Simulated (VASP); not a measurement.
# FePt (P4/mmm) in VASP: single point with r2SCAN

Aim: the single point of FePt with r2SCAN.

All numbers are computed with VASP 6.6.1; they aren't measurements. Logs are shortened: lines on timing, memory, paths and dates and some standing lists are left out, and cuts for length are marked.

**1. The cell of the first run**

Symmetry: P4/mmm, No. 123, tetragonal system. Conventional cell: a = 2.724 Å, b = 2.724 Å, c = 3.720 Å, α = 90.00°, β = 90.00°, γ = 90.00°. Pt (site symmetry 4/mmm) has 8 Fe at 2.68 Å and 4 Pt at 2.72 Å within 3.5 Å. Fe (site symmetry 4/mmm) has 8 Pt at 2.68 Å and 4 Fe at 2.72 Å within 3.5 Å.

**2. Single point, r2SCAN, collinear spin, ferromagnetic start**

Contents of POSCAR:

```
FePt
1.0
    2.7235000000      0.0000000000      0.0000000000
    0.0000000000      2.7235000000      0.0000000000
    0.0000000000      0.0000000000      3.7200000000
Pt Fe
1 1
Direct
    0.5000000000      0.5000000000      0.5000000000
    0.0000000000      0.0000000000      0.0000000000
```

Contents of INCAR.step1:

```
SYSTEM = FePt
ALGO = Normal
EDIFF = 1E-5
ENCUT = 760
GGA = PE
GGA_COMPAT = .False.
ISMEAR = -1
ISPIN = 2
LASPH = .True.
LCHARG = .False.
LMAXMIX = 4
LREAL = .False.
LWAVE = .True.
MAGMOM = 0 3
NBANDS = 28
NELM = 200
PREC = Accurate
SIGMA = 0.05
```

Contents of INCAR.step2:

```
SYSTEM = FePt
ALGO = Normal
EDIFF = 1E-6
ENCUT = 760
GGA_COMPAT = .False.
ISIF = 2
ISMEAR = -1
ISPIN = 2
ISTART = 1
LASPH = .True.
LCHARG = .True.
LELF = .True.
LMAXMIX = 4
LMIXTAU = .True.
LORBIT = 11
LREAL = .False.
LVHAR = .True.
LWAVE = .False.
MAGMOM = 0 3
METAGGA = R2SCAN
NBANDS = 28
NELM = 200
PREC = Accurate
SIGMA = 0.05
```

Contents of KPOINTS:

```
k-points
0
Gamma
  6 6 4
  0 0 0
```

Potentials or basis: VASP PAW PBE potentials, release 64 (Pt_sv_GW, Fe_sv).

Command:

```sh
> cat potpaw_PBE.64/Pt_sv_GW/POTCAR potpaw_PBE.64/Fe_sv/POTCAR > POTCAR
> cp INCAR.step1 INCAR
> mpirun -np 1 vasp_std > vasp.out
> cp INCAR.step2 INCAR
> mpirun -np 1 vasp_std > vasp.out
```

OUTCAR:

```text
SYSTEM = FePt
   EDIFF = 1E-6
   ENCUT = 760
   ISIF = 2
   ISMEAR = -1
   ISPIN = 2
   ISTART = 1
   LASPH = .True.
   LORBIT = 11
   LREAL = .False.
   METAGGA = R2SCAN
   NELM = 200
   PREC = Accurate

 ion  position               nearest neighbor table
   1  0.500  0.500  0.500-   2 2.68   2 2.68   2 2.68   2 2.68   2 2.68   2 2.68   2 2.68   2 2.68

   2  0.000  0.000  0.000-   1 2.68   1 2.68   1 2.68   1 2.68   1 2.68   1 2.68   1 2.68   1 2.68

  LATTYP: Found a simple tetragonal cell.
 ALAT       =     2.7235000000
 C/A-ratio  =     1.3658894804

  Lattice vectors:

 A1 = (   2.7235000000,   0.0000000000,   0.0000000000)
 A2 = (   0.0000000000,   2.7235000000,   0.0000000000)
 A3 = (   0.0000000000,   0.0000000000,   3.7200000000)

Analysis of symmetry for initial positions (statically):
=====================================================================
 Subroutine PRICEL returns:
 Original cell was already a primitive cell.

 Routine SETGRP: Setting up the symmetry group for a
 simple tetragonal supercell.

 Subroutine GETGRP returns: Found 16 space group operations
 (whereof 16 operations were pure point group operations)
 out of a pool of 16 trial point group operations.

The static configuration has the point symmetry D_4h.

Analysis of symmetry for dynamics (positions and initial velocities):
=====================================================================
 Subroutine PRICEL returns:
 Original cell was already a primitive cell.

 Routine SETGRP: Setting up the symmetry group for a
 simple tetragonal supercell.

 Subroutine GETGRP returns: Found 16 space group operations
 (whereof 16 operations were pure point group operations)
 out of a pool of 16 trial point group operations.

The dynamic configuration has the point symmetry D_4h.

Analysis of structural, dynamic, and magnetic symmetry:
=====================================================================
 Subroutine PRICEL returns:
 Original cell was already a primitive cell.

 Routine SETGRP: Setting up the symmetry group for a
 simple tetragonal supercell.

 Subroutine GETGRP returns: Found 16 space group operations
 (whereof 16 operations were pure point group operations)
 out of a pool of 16 trial point group operations.

The overall configuration has the point symmetry D_4h.

 Subroutine INISYM returns: Found 16 space group operations
 (whereof 16 operations are pure point group operations),
 and found     1 'primitive' translations

----------------------------------------------------------------------------------------

                                     Primitive cell

  volume of cell :      27.5929

  direct lattice vectors                    reciprocal lattice vectors
     2.723500000  0.000000000  0.000000000     0.367174592  0.000000000  0.000000000
     0.000000000  2.723500000  0.000000000     0.000000000  0.367174592  0.000000000
     0.000000000  0.000000000  3.720000000     0.000000000  0.000000000  0.268817204

  length of vectors
     2.723500000  2.723500000  3.720000000     0.367174592  0.367174592  0.268817204

  position of ions in fractional coordinates (direct lattice)
     0.500000000  0.500000000  0.500000000
     0.000000000  0.000000000  0.000000000

  ion indices of the primitive-cell ions
   primitive index   ion index
                 1           1
                 2           2

----------------------------------------------------------------------------------------

 KPOINTS: k-points

Automatic generation of k-mesh.
 Grid dimensions read from file:
 generate k-points for:    6    6    4

 Generating k-lattice:

  Cartesian coordinates                     Fractional coordinates (reciprocal lattice)
     0.061195765  0.000000000  0.000000000     0.166666667  0.000000000  0.000000000
     0.000000000  0.061195765  0.000000000     0.000000000  0.166666667  0.000000000
     0.000000000  0.000000000  0.067204301     0.000000000  0.000000000  0.250000000

  Length of vectors
     0.061195765  0.061195765  0.067204301

  Shift w.r.t. Gamma in fractional coordinates (k-lattice)
     0.000000000  0.000000000  0.000000000

 Subroutine IBZKPT returns following result:
 ===========================================

 Found     30 irreducible k-points:

 Following reciprocal coordinates:
            Coordinates               Weight
  0.000000  0.000000  0.000000      1.000000
  0.166667  0.000000  0.000000      4.000000
  0.333333  0.000000  0.000000      4.000000
  0.500000  0.000000  0.000000      2.000000
  0.166667  0.166667  0.000000      4.000000
  0.333333  0.166667  0.000000      8.000000
[... 16 lines left out ...]
  0.333333  0.000000  0.500000      4.000000
  0.500000  0.000000  0.500000      2.000000
 [... further k-points ...]
   k-points           NKPTS =     30   k-points in BZ     NKDIM =     30   number of bands    NBANDS=     28
   number of dos      NEDOS =    301   number of ions     NIONS =      2
   total plane-waves  NPLWV =  20736
   dimension x,y,z NGX =    24 NGY =   24 NGZ =   36
   dimension x,y,z NGXF=    48 NGYF=   48 NGZF=   72
   ions per type =               1   1
   NGX,Y,Z   is equivalent  to a cutoff of  14.65, 14.65, 16.09 a.u.
   NGXF,Y,Z  is equivalent  to a cutoff of  29.30, 29.30, 32.18 a.u.
 SYSTEM =  FePt
   PREC   = accura    normal or accurate (medium, high low for compatibility)
   ISTART =      1    job   : 0-new  1-cont  2-samecut
   ICHARG =      0    charge: 1-file 2-atom 10-const
   ISPIN  =      2    spin polarized calculation?
   LNONCOLLINEAR =      F non collinear calculations
   LSORBIT =      F    spin-orbit coupling
   LASPH  =      T    aspherical Exc in radial PAW
   ENCUT  =  760.0 eV  55.86 Ry    7.47 a.u.   6.12  6.12  8.36*2*pi/ulx,y,z
   NELM   =    200;   NELMIN=  2; NELMDL=  0     # of ELM steps
   EDIFF  = 0.1E-05   stopping-criterion for ELM
   LREAL  =      F    real-space projection
[... 7 lines left out ...]
   TEBEG  =    0.0;   TEEND  =   0.0 temperature during run
   PSTRESS=    0.0 pullay stress
   NELECT =      34.0000    total number of electrons
   NUPDOWN=      -1.0000    fix difference up-down
   EMIN   =  10.00;   EMAX   =-10.00  energy-range for DOS
   EFERMI =   0.00;   METHOD = LEGACY
   ISMEAR =    -1;   SIGMA  =   0.05  broadening in eV -4-tet -1-fermi 0-gaus
   EFERMI_NEDOS =   21; number of points for ismear=-14 and -15
   IALGO  =     38    algorithm
   IMIX   =      4    mixing-type and parameters
     AMIX     =   0.40;   BMIX     =  1.00
     AMIX_MAG =   1.60;   BMIX_MAG =  1.00
  volume/ion in A,a.u.               =      13.80        93.10
  Fermi-wavevector in a.u.,A,eV,Ry     =   1.755100  3.316658 41.911067  3.080377
  Thomas-Fermi vector in A             =   2.824912
   LORBIT       =     11    0 simple, 1 ext, 2 COOP (PROOUT), +10 PAW based schemes
   METAGGA = R2SCAN    functional components
   LHFCALC =     F    Hartree Fock is set to
   AEXX    =    0.0000 exact exchange contribution
   IVDW    =     0    specifies the selected vdW correction
   LEPSILON=     F    determine dielectric tensor
   LRPA    =     F    only Hartree local field effects (RPA)
 spin polarized calculation
  energy-cutoff  :      760.00
  volume of cell :       27.59
 maximum number of plane-waves:      1344
   NGX = 13   NGY = 13   NGZ = 17

 number of electron      33.9999986 magnetization       3.6376375

 Free energy of the ion-electron system (eV)
  ---------------------------------------------------
  ext. energy  EPLUGINS =         0.00000000
  ---------------------------------------------------
  free energy    TOTEN  =       -66.61209341 eV

  energy without entropy =      -66.60151524  energy(sigma->0) =      -66.60680432

 E-fermi :  11.0975     XC(G=0): -14.8535

 val. band max:       11.0673787532   @ k =   0.1667   0.1667   0.0000
 cond. band min:      11.1659726617   @ k =   0.3333   0.1667   0.2500
 fundamental gap:      0.0985939085
 Fermi energy:        11.0974617983

 spin component 1

 k-point     1 :       0.0000    0.0000    0.0000
  band No.  band energies     occupation
      1     -89.9852      1.00000
      2     -82.3317      1.00000
      3     -47.2371      1.00000
      4     -46.8750      1.00000
      5     -46.8750      1.00000
      6     -43.5848      1.00000
[... 20 lines left out ...]
     27      33.1442      0.00000
     28      33.1442      0.00000

 k-point     2 :       0.1667    0.0000    0.0000
  band No.  band energies     occupation
      1     -89.9811      1.00000
      2     -82.3296      1.00000
      3     -47.2331      1.00000
      4     -46.8978      1.00000
      5     -46.8727      1.00000
      6     -43.5794      1.00000
[... 674 lines left out ...]
 k-point    24 :       0.5000    0.0000    0.5000
  band No.  band energies     occupation
      1     -89.9687      1.00000
      2     -82.3233      1.00000
      3     -47.2291      1.00000
      4     -46.9720      1.00000
      5     -46.8658      1.00000
      6     -43.7772      1.00000
[... 20 lines left out ...]
     27      33.4116      0.00000
     28      34.3042      0.00000

 [... further k-points ...]

 spin component 2

 k-point     1 :       0.0000    0.0000    0.0000
  band No.  band energies     occupation
      1     -89.6525      1.00000
      2     -77.3371      1.00000
      3     -43.1920      1.00000
      4     -43.0460      1.00000
      5     -43.0460      1.00000
      6     -42.0813      1.00000
[... 20 lines left out ...]
     27      33.4685      0.00000
     28      33.4685      0.00000

 k-point     2 :       0.1667    0.0000    0.0000
  band No.  band energies     occupation
      1     -89.6483      1.00000
      2     -77.3345      1.00000
      3     -43.1748      1.00000
      4     -43.1288      1.00000
      5     -43.0373      1.00000
      6     -42.0879      1.00000
[... 674 lines left out ...]
 k-point    24 :       0.5000    0.0000    0.5000
  band No.  band energies     occupation
      1     -89.6356      1.00000
      2     -77.3263      1.00000
      3     -43.3972      1.00000
      4     -43.1608      1.00000
      5     -43.0104      1.00000
      6     -42.1029      1.00000
[... 20 lines left out ...]
     27      33.5376      0.00000
     28      34.7358      0.00000

 [... further k-points ...]
[... 5 lines left out ...]
  --------------------------------------------------------------------------------------
  -------------------------------------------------------------------------------------
  Total        0.2282732      0.2282732      0.5707501      0.0000000     -0.0000000      0.0000000
  in kB       13.2546380     13.2546380     33.1404839      0.0000000     -0.0000000      0.0000000
  external PRESSURE =      19.8832533 kB  Pullay stress =       0.0000000 kB

 VOLUME and BASIS-vectors are now :
 -----------------------------------------------------------------------------
  energy-cutoff  :      760.00
  volume of cell :       27.59
      direct lattice vectors                 reciprocal lattice vectors
     2.723500000  0.000000000  0.000000000     0.367174592  0.000000000  0.000000000
     0.000000000  2.723500000  0.000000000     0.000000000  0.367174592  0.000000000
     0.000000000  0.000000000  3.720000000     0.000000000  0.000000000  0.268817204

 POSITION                                       TOTAL-FORCE (eV/Angst)
 -----------------------------------------------------------------------------------
      1.36175      1.36175      1.86000         0.000000      0.000000      0.000000
      0.00000      0.00000      0.00000         0.000000      0.000000      0.000000
 -----------------------------------------------------------------------------------
    total drift:                                0.000000      0.000000     -0.000000

  FREE ENERGIE OF THE ION-ELECTRON SYSTEM (eV)
  ---------------------------------------------------
  free  energy   TOTEN  =       -66.6120934091 eV

  energy  without entropy=      -66.6015152405  energy(sigma->0) =      -66.60680432

 total charge

# of ion       s       p       d       f       tot
--------------------------------------------------
    1        4.704   6.103   7.541   0.018  18.365
    2        2.156   6.029   5.453   0.000  13.638
--------------------------------------------------
tot          6.860  12.132  12.994   0.018  32.003

 magnetization (x)

# of ion       s       p       d       f       tot
--------------------------------------------------
    1       -0.007  -0.016   0.474   0.001   0.451
    2        0.011   0.004   3.210   0.000   3.225
--------------------------------------------------
tot          0.003  -0.012   3.684   0.001   3.676
```

Wall time 2.1 min (1 thread of AMD EPYC 9R45 (Zen 5), shared host); peak memory 0.2 GiB.

Results:

```
Free energy                                           : -66.6121 eV
Pressure                                              : 2.0 GPa
Net moment                                            : 3.64 μB per cell
Site moments                                          : Pt +0.45; Fe +3.23 μB
Valence electrons inside the program's atomic spheres : Pt 18.36; Fe 13.64
```

Caveat: the k points lie up to 0.42 Å⁻¹ apart; the PAW data sets were made with another functional, which shifts forces and pressure a little; spin-orbit coupling is left out, which moves the levels of the heavy elements.
